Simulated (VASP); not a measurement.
Ir4F, 5 atoms in the cell. The cell holds a slab with vacuum, 5 atoms: a = 2.737 Å, b = 3.870 Å, c = 19.460 Å, α = 90.00°, β = 90.00°, γ = 90.00°. 

* Program: VASP 6.6.1
* Task: relaxation of the atoms
* Functional: PBE
* Potentials or basis: VASP PAW PBE potentials, release 64 (Ir, F)
* Cutoff: 520 eV
* k mesh: 10 × 7 × 1
* Occupations: gaussian, width 0.1 eV
* Spin: no spin polarisation
* Dipole correction: yes
* Atoms held fixed (from 0): [0, 1, 2, 3]
* Further INCAR settings: ALGO = Normal; EDIFF = 1e-07; NELMDL = -8; IBRION = 2; EDIFFG = -0.025; NSW = 36
* Atoms held along some axes (from 0): atom 4 along a and b

Potentials or basis: VASP PAW PBE potentials, release 64 (Ir, F).

Run with:

```sh
$ cat potpaw_PBE.64/Ir/POTCAR potpaw_PBE.64/F/POTCAR > POTCAR
$ mpirun -np 1 vasp_std > vasp.out
```

Hardware: 1 thread of AMD EPYC 7R43 64-Core Processor (Zen 3), with other jobs on the host.

Q: How long does it take, and how much memory?

A: It took 12 min on 1 thread of AMD EPYC 7R43 64-Core Processor (Zen 3), with other jobs on the host, peak memory 0.3 GiB. Counts: scf iterations 69, k points 24, ion steps 3.
